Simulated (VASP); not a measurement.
A run of VASP 6.6.1 is set up as follows.

INCAR

```
  ALGO = Normal
  EDIFF = 1E-6
  ENCUT = 600
  GGA = PE
  GGA_COMPAT = F
  ISIF = 2
  ISMEAR = 0
  LASPH = T
  LCHARG = F
  LMAXMIX = 6
  LREAL = F
  LWAVE = F
  NBANDS = 21
  NELM = 200
  PREC = Accurate
  SIGMA = 0.2
```

File KPOINTS:

```
k-points
0
Gamma
  5 5 5
```

Contents of POSCAR:

```
NdMo
1.0
    3.5818558635      0.0000000000      0.0000000000
    0.0000000000      3.5818558635      0.0000000000
    0.0000000000      0.0000000000      3.5818558635
Nd Mo
1 1
Direct
    0.5000000000      0.5000000000      0.5000000000
    0.0000000000      0.0000000000      0.0000000000
```

Potentials or basis: VASP PAW PBE potentials, release 64 (Nd, Mo_sv).

Command:

```console
$ cat potpaw_PBE.64/Nd/POTCAR potpaw_PBE.64/Mo_sv/POTCAR > POTCAR
$ mpirun -np 1 vasp_std > vasp.out
```

Question: What does it give for the band gap on the k mesh?

Answer: Zero (bands 14 and 15 overlap by 0.20 eV).

Question: What does it give for the pressure?

Answer: -10.5 GPa.

Caveat: the highest band is partly filled, so the run has too few bands; the cell stands under tension; spin-orbit coupling is left out, which moves the levels of the heavy elements; semilocal functionals describe open f shells poorly, which spoils levels, moments and volumes. Spin polarisation is off, so any magnetic state and its effect on volume and gap are missing.

The PBE single point behind this (2 atoms in its input) needed 30 s of wall time on one MPI rank of Intel Xeon 8481C. The host was shared with other jobs.
